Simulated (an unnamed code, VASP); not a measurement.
**One calculation of GaP, two programs**

```xyz
2
Lattice="0.0000 2.6571 2.8615 2.6571 0.0000 2.8615 2.6571 2.6571 0.0000" Properties=species:S:1:pos:R:3 pbc="T T T"
Ga    0.0000    0.0000    0.0000
P     3.9857    3.9857    4.2923
```

Change from the starting cell: strain -0.025 along x and y, +0.050 along z, atoms carried along.

Alike in both runs: task single point; functional r2SCAN; k mesh 8 × 8 × 8; occupations gaussian, width 0.05 eV; no spin polarisation.

|  | VASP | unnamed code |
| --- | --- | --- |
| version | VASP 6.6.1 | unnamed code |
| potentials or method | VASP PAW PBE potentials, release 64 (Ga_d, P) | scalar-relativistic, plane waves, PAW |
| plane-wave cutoff (eV) | 520 | 500 |
| valence electrons in the cell | 18 | 18 |

|  | VASP | unnamed code | unnamed code less VASP |
| --- | --- | --- | --- |
| gap on the k mesh at the Fermi level (eV) | 1.52 | 1.51 | -0.007 |
| least direct gap on the mesh (eV) | 2.14 | 2.16 | +0.021 |
| pressure (GPa) | 0.1 | 0.1 | +0.04 |
| traceless stress, the component that is largest in VASP (GPa) | -4.59 | -4.59 | -0.002 |

VASP's potentials were made for PBE, not for r2SCAN. The functional is the same, so the differences come from potentials, cutoffs and numerics.

Run times:

- unnamed code: 4.2 s of wall time on 2 threads of an Arm Neoverse V1, started by `dft run input.yaml --threads 2 --pin off --max-ram 5120MiB --backend cpu --events-out ev --progress --plain --runs-dir out`.

Each run was timed once on a shared host, so it is rough. A run may also have computed things that aren't shown. The unnamed code was a development build.
